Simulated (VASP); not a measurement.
Here is a VASP 6.6.1 calculation.

Contents of INCAR:

```
SYSTEM = CdI2
PREC     = Accurate       ! precision mode
ENCUT    = 500            ! plane-wave cutoff, eV
EDIFF    = 1E-6           ! SCF threshold, eV
ISMEAR   = 0              ! smearing method
SIGMA    = 0.01           ! smearing width, eV
LREAL    = .FALSE.        ! projectors in reciprocal space
LASPH    = .TRUE.         ! aspherical terms in the spheres
NELM     = 120            ! most SCF steps
ALGO     = Normal         ! electronic algorithm
ISIF     = 2              ! what is computed and relaxed
LWAVE    = .FALSE.        ! write WAVECAR
LCHARG   = .FALSE.        ! write CHGCAR
GGA      = PS             ! functional
NBANDS   = 20             ! bands
GGA_COMPAT= .FALSE.
```

Contents of KPOINTS:

```
Automatic mesh
0
G
  6 6 4
  0 0 0
```

The input POSCAR:

```
CdI2
1.0
    4.1784024353      0.0000000000      0.0000000000
   -2.0892012177      3.6186026562      0.0000000000
    0.0000000000      0.0000000000      7.0178683365
Cd I
1 2
Direct
    0.0000000000      0.0000000000      0.0000000000
    0.3333333333      0.6666666667      0.2442538740
    0.6666666667      0.3333333333      0.7557461260
```

Potentials or basis: VASP PAW PBE potentials, release 64 (Cd, I).

Launch:

```sh
$ cat potpaw_PBE.64/Cd/POTCAR potpaw_PBE.64/I/POTCAR > POTCAR
$ mpirun -np 1 vasp_std > vasp.out
```

Task: Estimate the band gap on the k mesh.

Result: 2.27 eV (least direct gap 2.58 eV).

Task: Predict the largest force.

Result: 0.074 eV/Å.

Task: What does it give for the pressure?

Result: 0.7 GPa.

Stress tensor (GPa, compression positive):
```
0.83 0.00 0.00
0.00 0.83 0.00
0.00 0.00 0.37
```

Caveat: the cell differs from its parent crystal (in-plane strain -0.01); the PAW data sets were made with another functional, which shifts forces and pressure a little; spin-orbit coupling is left out, which moves the levels of the heavy elements; this functional lacks dispersion, which binds layers or chains, so the pressure and a relaxed spacing across them are unreliable. A k mesh can miss the band edges.

The PBEsol single point behind this (3 atoms in its input) took 62 s of wall time on one MPI rank of Intel Xeon 8259CL. The host was shared, so the time is rough.
